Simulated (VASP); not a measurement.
# Mg2C (Pmmm) in VASP: relaxation of cell and atoms with PBE

Aim: the relaxation of cell and atoms of Mg2C with PBE.

Everything below comes from runs of VASP 6.6.1. Logs are shortened: lines on timing, memory, paths and dates and some standing lists are left out, and cuts for length are marked.

## Step 1: The cell of the first run

It takes space group Pmmm (No. 47, orthorhombic). Conventional cell: a = 3.175 Å, b = 3.450 Å, c = 4.293 Å, α = 90.00°, β = 90.00°, γ = 90.00°. Within 2.8 Å of Mg (site symmetry mmm) lie 2 C at 2.15 Å. Within 3.2 Å of Mg (site symmetry mmm) lie 4 C at 2.34 Å and 10 Mg at 3.18 Å. Within 2.8 Å of C (site symmetry mmm) lie 6 Mg at 2.15 to 2.34 Å.

## Step 2: Relaxation of cell and atoms, PBE

INCAR

```
SYSTEM = Mg2C
PREC = Accurate
ENCUT = 600
EDIFF = 1E-6
ISMEAR = 0
SIGMA = 0.1
LREAL = .False.
LASPH = .True.
NELM = 80
ALGO = Normal
ISIF = 3
LWAVE = .False.
LCHARG = .False.
GGA = PE
IBRION = 2
NSW = 100
EDIFFG = -0.01
```

KPOINTS

```
Automatic mesh
0
Gamma
  14 14 12
  0 0 0
```

POSCAR

```
Mg2C
1.0
    3.1750404167      0.0000000000      0.0000000000
    0.0000000000      3.4504726425      0.0000000000
    0.0000000000      0.0000000000      4.2934057785
Mg C
2 1
Direct
    0.5000000000      0.0000000000      0.0000000000
    0.0000000000      0.5000000000      0.5000000000
    0.5000000000      0.0000000000      0.5000000000
```

Potentials or basis: VASP PAW PBE potentials, release 64 (Mg, C).

On the command line:

```bash
> cat potpaw_PBE.64/Mg/POTCAR potpaw_PBE.64/C/POTCAR > POTCAR
> mpirun -np 1 vasp_std > vasp.out
```

OUTCAR:

```text
SYSTEM = Mg2C
   PREC = Accurate
   ENCUT = 600
   EDIFF = 1E-6
   ISMEAR = 0
   LREAL = .False.
   LASPH = .True.
   NELM = 80
   ISIF = 3
   GGA = PE
   IBRION = 2
   NSW = 100
   EDIFFG = -0.01

 ion  position               nearest neighbor table
   1  0.500  0.000  0.000-   3 2.15   3 2.15   2 3.18   2 3.18   2 3.18   2 3.18   2 3.18   2 3.18
                             2 3.18   2 3.18
   2  0.000  0.500  0.500-   3 2.34   3 2.34   3 2.34   3 2.34   1 3.18   1 3.18   1 3.18   1 3.18
                             1 3.18   1 3.18   1 3.18   1 3.18
   3  0.500  0.000  0.500-   1 2.15   1 2.15   2 2.34   2 2.34   2 2.34   2 2.34

  LATTYP: Found a simple orthorhombic cell.
 ALAT       =     3.1750404167
 B/A-ratio  =     1.0867492030
 C/A-ratio  =     1.3522365750

  Lattice vectors:

 A1 = (   3.1750404167,   0.0000000000,   0.0000000000)
 A2 = (   0.0000000000,   3.4504726425,   0.0000000000)
 A3 = (   0.0000000000,   0.0000000000,   4.2934057785)

Analysis of symmetry for initial positions (statically):
=====================================================================
 Subroutine PRICEL returns:
 Original cell was already a primitive cell.

 Routine SETGRP: Setting up the symmetry group for a
 simple orthorhombic supercell.

 Subroutine GETGRP returns: Found  8 space group operations
 (whereof  8 operations were pure point group operations)
 out of a pool of  8 trial point group operations.

The static configuration has the point symmetry D_2h.

Analysis of symmetry for dynamics (positions and initial velocities):
=====================================================================
 Subroutine PRICEL returns:
 Original cell was already a primitive cell.

 Routine SETGRP: Setting up the symmetry group for a
 simple orthorhombic supercell.

 Subroutine GETGRP returns: Found  8 space group operations
 (whereof  8 operations were pure point group operations)
 out of a pool of  8 trial point group operations.

The dynamic configuration has the point symmetry D_2h.

 Subroutine INISYM returns: Found  8 space group operations
 (whereof  8 operations are pure point group operations),
 and found     1 'primitive' translations

----------------------------------------------------------------------------------------

                                     Primitive cell

  volume of cell :      47.0359

  direct lattice vectors                    reciprocal lattice vectors
     3.175040417  0.000000000  0.000000000     0.314956621  0.000000000  0.000000000
     0.000000000  3.450472642  0.000000000     0.000000000  0.289815368  0.000000000
     0.000000000  0.000000000  4.293405779     0.000000000  0.000000000  0.232915324

  length of vectors
     3.175040417  3.450472642  4.293405779     0.314956621  0.289815368  0.232915324

  position of ions in fractional coordinates (direct lattice)
     0.500000000  0.000000000  0.000000000
     0.000000000  0.500000000  0.500000000
     0.500000000  0.000000000  0.500000000

  ion indices of the primitive-cell ions
   primitive index   ion index
                 1           1
                 2           2
                 3           3

----------------------------------------------------------------------------------------

 KPOINTS: Automatic mesh

Automatic generation of k-mesh.
 Grid dimensions read from file:
 generate k-points for:   14   14   12

 Generating k-lattice:

  Cartesian coordinates                     Fractional coordinates (reciprocal lattice)
     0.022496901  0.000000000  0.000000000     0.071428571  0.000000000  0.000000000
     0.000000000  0.020701098  0.000000000     0.000000000  0.071428571  0.000000000
     0.000000000  0.000000000  0.019409610     0.000000000  0.000000000  0.083333333

  Length of vectors
     0.022496901  0.020701098  0.019409610

  Shift w.r.t. Gamma in fractional coordinates (k-lattice)
     0.000000000  0.000000000  0.000000000

 Subroutine IBZKPT returns following result:
 ===========================================

 Found    448 irreducible k-points:

 Following reciprocal coordinates:
            Coordinates               Weight
  0.000000  0.000000  0.000000      1.000000
  0.071429  0.000000  0.000000      2.000000
  0.142857  0.000000  0.000000      2.000000
  0.214286  0.000000  0.000000      2.000000
  0.285714  0.000000  0.000000      2.000000
  0.357143  0.000000  0.000000      2.000000
[... 16 lines left out ...]
  0.428571  0.142857  0.000000      4.000000
  0.500000  0.142857  0.000000      2.000000
 [... further k-points ...]
   k-points           NKPTS =    448   k-points in BZ     NKDIM =    448   number of bands    NBANDS=      8
   number of dos      NEDOS =    301   number of ions     NIONS =      3
   total plane-waves  NPLWV =  28224
   dimension x,y,z NGX =    28 NGY =   28 NGZ =   36
   dimension x,y,z NGXF=    56 NGYF=   56 NGZF=   72
   ions per type =               2   1
   NGX,Y,Z   is equivalent  to a cutoff of  14.66, 13.49, 13.94 a.u.
   NGXF,Y,Z  is equivalent  to a cutoff of  29.32, 26.98, 27.88 a.u.
 SYSTEM =  Mg2C
   PREC   = accura    normal or accurate (medium, high low for compatibility)
   ISTART =      0    job   : 0-new  1-cont  2-samecut
   ICHARG =      2    charge: 1-file 2-atom 10-const
   ISPIN  =      1    spin polarized calculation?
   LNONCOLLINEAR =      F non collinear calculations
   LSORBIT =      F    spin-orbit coupling
   LASPH  =      T    aspherical Exc in radial PAW
   ENCUT  =  600.0 eV  44.10 Ry    6.64 a.u.   6.34  6.89  8.57*2*pi/ulx,y,z
   NELM   =     80;   NELMIN=  2; NELMDL= -5     # of ELM steps
   EDIFF  = 0.1E-05   stopping-criterion for ELM
   LREAL  =      F    real-space projection
   EDIFFG = -.1E-01   stopping-criterion for IOM
   NSW    =    100    number of steps for IOM
   IBRION =      2    ionic relax: 0-MD 1-quasi-New 2-CG
   NFREE  =      1    steps in history (QN), initial steepest desc. (CG)
   ISIF   =      3    stress and relaxation
   ISYM   =      2    0-nonsym 1-usesym 2-fastsym
   POTIM  = 0.5000    time-step for ionic-motion
   TEBEG  =    0.0;   TEEND  =   0.0 temperature during run
   PSTRESS=    0.0 pullay stress
   NELECT =       8.0000    total number of electrons
   NUPDOWN=      -1.0000    fix difference up-down
   EMIN   =  10.00;   EMAX   =-10.00  energy-range for DOS
   EFERMI =   0.00;   METHOD = LEGACY
   ISMEAR =     0;   SIGMA  =   0.10  broadening in eV -4-tet -1-fermi 0-gaus
   EFERMI_NEDOS =   21; number of points for ismear=-14 and -15
   IALGO  =     38    algorithm
   IMIX   =      4    mixing-type and parameters
     AMIX     =   0.40;   BMIX     =  1.00
     AMIX_MAG =   1.60;   BMIX_MAG =  1.00
  volume/ion in A,a.u.               =      15.68       105.80
  Fermi-wavevector in a.u.,A,eV,Ry     =   0.907044  1.714064 11.193899  0.822728
  Thomas-Fermi vector in A             =   2.030804
   LORBIT       =      0    0 simple, 1 ext, 2 COOP (PROOUT), +10 PAW based schemes
   GGA     = PE    functional components
   LHFCALC =     F    Hartree Fock is set to
   AEXX    =    0.0000 exact exchange contribution
   IVDW    =     0    specifies the selected vdW correction
   LEPSILON=     F    determine dielectric tensor
   LRPA    =     F    only Hartree local field effects (RPA)
 conjugate gradient relaxation of ions
 non-spin polarized calculation
 Gauss-broadening in eV      SIGMA  =   0.10
  energy-cutoff  :      600.00
  volume of cell :       47.04
 maximum number of plane-waves:      1594
 NGX is ok and might be reduce to    28

--------------------------------------- Ionic step        1  -------------------------------------------

 number of electron       8.0000000 magnetization

 Free energy of the ion-electron system (eV)
  ---------------------------------------------------
  ext. energy  EPLUGINS =         0.00000000
  ---------------------------------------------------
  free energy    TOTEN  =       -10.59198784 eV

  energy without entropy =      -10.58680403  energy(sigma->0) =      -10.58939594

------------------------ aborting loop because EDIFF is reached ----------------------------------------

  FORCE on cell =-STRESS in cart. coord.  units (eV):
  Direction    XX          YY          ZZ          XY          YZ          ZX
  --------------------------------------------------------------------------------------
  -------------------------------------------------------------------------------------
  Total       -0.4721587      0.2754427     -0.0143696     -0.0000000      0.0000000      0.0000000
  in kB      -16.0830628      9.3823592     -0.4894695     -0.0000000      0.0000000      0.0000000
  external PRESSURE =      -2.3967244 kB  Pullay stress =       0.0000000 kB

 VOLUME and BASIS-vectors are now :
 -----------------------------------------------------------------------------
  energy-cutoff  :      600.00
  volume of cell :       47.04
      direct lattice vectors                 reciprocal lattice vectors
     3.175040417  0.000000000  0.000000000     0.314956621  0.000000000  0.000000000
     0.000000000  3.450472642  0.000000000     0.000000000  0.289815368  0.000000000
     0.000000000  0.000000000  4.293405779     0.000000000  0.000000000  0.232915324
[... 149 lines left out ...]
 POSITION                                       TOTAL-FORCE (eV/Angst)
 -----------------------------------------------------------------------------------
      1.55289      0.00000      0.00000        -0.000000      0.000000      0.000000
     -0.00000      1.75449      2.14999         0.000000      0.000000      0.000000
      1.55289      0.00000      2.14999        -0.000000      0.000000      0.000000
 -----------------------------------------------------------------------------------
    total drift:                                0.000000     -0.000000      0.000000

  FREE ENERGIE OF THE ION-ELECTRON SYSTEM (eV)
  ---------------------------------------------------
  free  energy   TOTEN  =       -10.5991845380 eV

  energy  without entropy=      -10.5931330781  energy(sigma->0) =      -10.59615881

--------------------------------------- Ionic step        6  -------------------------------------------

 number of electron       8.0000000 magnetization

 Free energy of the ion-electron system (eV)
  ---------------------------------------------------
  ext. energy  EPLUGINS =         0.00000000
  ---------------------------------------------------
  free energy    TOTEN  =       -10.59922453 eV

  energy without entropy =      -10.59316805  energy(sigma->0) =      -10.59619629

 E-fermi :   3.4675     XC(G=0):  -9.3594

 val. band max:        3.4674485533   @ k =   0.4286   0.2143   0.3333
 cond. band min:       3.4699396700   @ k =   0.4286   0.0000   0.4167
 fundamental gap:      0.0024911167
 Fermi energy:         3.4675326653

 k-point     1 :       0.0000    0.0000    0.0000
  band No.  band energies     occupation
      1      -7.5880      2.00000
      2       0.5925      2.00000
      3       1.1272      2.00000
      4       2.7017      2.00000
      5       4.2518      0.00000
      6       7.9772      0.00000
      7      10.3678      0.00000
      8      10.6700      0.00000

 k-point     2 :       0.0714    0.0000    0.0000
  band No.  band energies     occupation
      1      -7.5320      2.00000
      2       0.6419      2.00000
      3       1.1432      2.00000
      4       2.7330      2.00000
      5       3.9633      0.00000
      6       8.0501      0.00000
      7      10.2907      0.00000
      8      10.8305      0.00000
[... 221 lines left out ...]
 k-point    23 :       0.4286    0.1429    0.0000
  band No.  band energies     occupation
      1      -5.9930      2.00000
      2      -0.9875      2.00000
      3       1.9552      2.00000
      4       2.4544      2.00000
      5       4.6968      0.00000
      6       6.3971      0.00000
      7       7.8350      0.00000
      8       9.2854      0.00000

 k-point    24 :       0.5000    0.1429    0.0000
  band No.  band energies     occupation
      1      -5.8743      2.00000
      2      -1.1995      2.00000
      3       2.0481      2.00000
      4       2.5557      2.00000
      5       5.1392      0.00000
      6       5.7935      0.00000
      7       7.6550      0.00000
      8       9.2785      0.00000

 [... further k-points ...]

------------------------ aborting loop because EDIFF is reached ----------------------------------------

  FORCE on cell =-STRESS in cart. coord.  units (eV):
  Direction    XX          YY          ZZ          XY          YZ          ZX
  --------------------------------------------------------------------------------------
  -------------------------------------------------------------------------------------
  Total        0.0042057      0.0142878     -0.0277027      0.0000000      0.0000000      0.0000000
  in kB        0.1440496      0.4893741     -0.9488473      0.0000000      0.0000000      0.0000000
  external PRESSURE =      -0.1051412 kB  Pullay stress =       0.0000000 kB

 VOLUME and BASIS-vectors are now :
 -----------------------------------------------------------------------------
  energy-cutoff  :      600.00
  volume of cell :       46.78
      direct lattice vectors                 reciprocal lattice vectors
     3.105363990  0.000000000  0.000000000     0.322023442  0.000000000  0.000000000
    -0.000000000  3.505251722  0.000000000    -0.000000000  0.285286216  0.000000000
     0.000000000  0.000000000  4.297388651     0.000000000  0.000000000  0.232699456

 POSITION                                       TOTAL-FORCE (eV/Angst)
 -----------------------------------------------------------------------------------
      1.55268      0.00000      0.00000        -0.000000      0.000000      0.000000
     -0.00000      1.75263      2.14869         0.000000      0.000000      0.000000
      1.55268      0.00000      2.14869        -0.000000      0.000000      0.000000
 -----------------------------------------------------------------------------------
    total drift:                                0.000000     -0.000000      0.000000

  FREE ENERGIE OF THE ION-ELECTRON SYSTEM (eV)
  ---------------------------------------------------
  free  energy   TOTEN  =       -10.5992245293 eV

  energy  without entropy=      -10.5931680455  energy(sigma->0) =      -10.59619629

 reached required accuracy - stopping structural energy minimisation
```

It took 4.8 min on 1 thread of AMD EPYC 9R45 (Zen 5), shared host; peak memory 0.36 GiB.

Results:

| Item | Value |
| --- | --- |
| Free energy | -10.5992 eV |
| Relaxed volume | 15.59 Å³/atom |
| Relaxed cell | a = 3.105 Å, b = 3.505 Å, c = 4.297 Å, α = 90.00°, β = 90.00°, γ = 90.00° |
| Space group after relaxing (to 0.1 Å) | Pmmm (No. 47) |
| Energy gained by relaxing | 2.4 meV/atom |
| Ionic steps | 6 |
| Pressure after relaxing | 0.0 GPa |
| Band gap on the k mesh | zero (bands 4 and 5 overlap by 1.87 eV) |

Step by step:
```tsv
step	energy change (eV)	largest force (eV/Å)	pressure (GPa)	volume (Å³)
1	0.0000	0.0000	-0.24	47.04
2	-0.0040	0.0000	-0.03	46.87
3	-0.0069	0.0000	0.30	46.61
4	-0.0069	0.0000	0.37	46.55
5	-0.0072	0.0000	-0.14	46.86
6	-0.0072	0.0000	-0.01	46.78
```

Final structure:
```cif
data_structure
_symmetry_space_group_name_H-M 'P 1'
_symmetry_Int_Tables_number 1
_cell_length_a 3.1054
_cell_length_b 3.5053
_cell_length_c 4.2974
_cell_angle_alpha 90.000
_cell_angle_beta 90.000
_cell_angle_gamma 90.000
_cell_volume 46.78
loop_
_atom_site_label
_atom_site_type_symbol
_atom_site_fract_x
_atom_site_fract_y
_atom_site_fract_z
_atom_site_occupancy
Mg1 Mg 0.50000 0.00000 0.00000 1
Mg2 Mg 0.00000 0.50000 0.50000 1
C1 C 0.50000 0.00000 0.50000 1
```
